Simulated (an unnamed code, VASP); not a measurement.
## Tl in VASP and in the unnamed code

```
Tl
1.0
     0.00000    2.30654    2.30654
     2.30654    0.00000    2.30654
     2.30654    2.30654    0.00000
Tl
1
Cartesian
  0.0000 0.0000 0.0000
```

Alike in both runs: task relaxation of cell and atoms; functional PBE; k mesh 14 × 14 × 14; occupations fermi-dirac, width 0.08 eV; no spin polarisation.

|  | VASP | unnamed code |
| --- | --- | --- |
| version | VASP 6.6.1 | unnamed code |
| potentials or method | VASP PAW PBE potentials, release 64 (Tl_d) | PAW with the unnamed code's default frozen-core files, scalar-relativistic |
| plane-wave cutoff (eV) | 600 | 420 |
| valence electrons in the cell | 13 | 13 |

|  | VASP | unnamed code | unnamed code less VASP |
| --- | --- | --- | --- |
| relaxed volume (Å³/atom) | 31.15 | 31.16 | +0.013 |
| relaxed length of the cell vector where the two differ most in proportion (Å) | 3.532 | 3.532 | +0.0005 |

Neither program's run includes spin-orbit coupling. Noted on VASP's run: the volume moved by over 15 %.

Time and hardware:

- unnamed code: 14 s of wall time on 1 thread of an Arm Neoverse N1, started by `dft run input.yaml --threads 1 --pin off --max-ram 2048MiB --backend cpu --events-out ev --progress --plain --runs-dir out`.

Each run was timed once on a host shared with other jobs, which can slow it. The unnamed code's time covers its whole relaxation, of 6 steps. The unnamed code was a development build.
